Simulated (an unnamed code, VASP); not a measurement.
# One calculation of CrO2, two programs

Contents of INCAR:

```
SYSTEM = CrO2
  PREC = Accurate
  ENCUT = 700
  EDIFF = 1E-6
  ISMEAR = -1
  SIGMA = 0.05
  LREAL = .False.
  LASPH = .True.
  NELM = 200
  ALGO = Normal
  ISIF = 2
  LWAVE = .False.
  LCHARG = .False.
  ISPIN = 2
  MAGMOM = 1.62 1.3 0 0 0 0
  LORBIT = 11
  LMAXMIX = 4
  GGA = PS
  NBANDS = 39
  GGA_COMPAT = .False.
```

KPOINTS

```
regular mesh
0
Gamma
  6 6 9
  0 0 0
```

Contents of POSCAR:

```
CrO2
1.0
    4.4210000000      0.0000000000      0.0000000000
    0.0000000000      4.4210000000      0.0000000000
    0.0000000000      0.0000000000      2.9170000000
Cr O
2 4
Direct
    0.5000000000      0.5000000000      0.5000000000
    0.0000000000      0.0000000000      0.0000000000
    0.8010000000      0.1990000000      0.5000000000
    0.6990000000      0.6990000000      0.0000000000
    0.1990000000      0.8010000000      0.5000000000
    0.3010000000      0.3010000000      0.0000000000
```

The input input.yaml:

```yaml
crystal:
  lattice:
    - [4.421, 0.0, 0.0]
    - [0.0, 4.421, 0.0]
    - [0.0, 0.0, 2.917]
  atoms:
    - { symbol: Cr, position: [0.5, 0.5, 0.5], spin: 1.62 }
    - { symbol: Cr, position: [0.0, 0.0, 0.0], spin: 1.3 }
    - { symbol: O, position: [0.801, 0.199, 0.5] }
    - { symbol: O, position: [0.699, 0.699, 0.0] }
    - { symbol: O, position: [0.199, 0.801, 0.5] }
    - { symbol: O, position: [0.301, 0.301, 0.0] }
hamiltonian:
  xc: pbesol
  pseudopotentials: { kind: paw }
magnetization:
  spin_polarized: true
kpoints:
  mp_grid: { grid: [6, 6, 9] }
scf:
  occupations: { method: fermi_dirac, width: 0.05 }
output:
  forces: true
  stress: true
  eigenvalues: true
```

Alike in both runs: task single point; functional PBEsol; k mesh 6 × 6 × 9; occupations fermi-dirac, width 0.05 eV; collinear spin.

|  | VASP | unnamed code |
| --- | --- | --- |
| version | VASP 6.6.1 | unnamed code |
| potentials or method | VASP PAW PBE potentials, release 64 (Cr_sv, O) | unnamed-code PAW |
| plane-wave cutoff (eV) | 700 | 420 |
| valence electrons in the cell | 52 | 52 |

VASP gave:

- gap on the k mesh at the Fermi level (eV): none
- pressure (GPa): -7.2
- traceless stress, the component that is largest in VASP (GPa): -1.60
- rms of the force components (eV/Å): 0.159
- net moment per atom (μB): 0.67
- size of the moment on the site where the two differ most (μB): 1.93

Estimate the unnamed code's values.

gap on the k mesh at the Fermi level (eV): none; pressure (GPa): -6.4; traceless stress, the component that is largest in VASP (GPa): -1.63; rms of the force components (eV/Å): 0.161; net moment per atom (μB): 0.67; size of the moment on the site where the two differ most (μB): 1.71.

VASP's potentials were made for PBE, not for PBEsol. Site moments also hang on the region over which each program counts them. Atom by atom the forces differ by 0.002 eV/Å (rms over components). A gap of «none» marks a metal or a gap that the smearing closes.

Run times:

|  | VASP | unnamed code |
| --- | --- | --- |
| wall time | not given | 23 s |
| run on | 1 core | 2 threads |
| processor | Intel Xeon Platinum 8559C (Emerald Rapids) | Intel Xeon Platinum 8259CL (Skylake/Cascade Lake) |
| launch command | `mpirun -np 1 vasp_std > vasp.out` | `dft run input.yaml --threads 2 --pin off --max-ram 5632MiB --backend cpu --events-out ev --progress --plain --runs-dir out` |

Each time is that of a single run on a host shared with other jobs, which can slow it. A time includes anything else that the run computed. The unnamed code was a development build. These times show the scale of the cost.
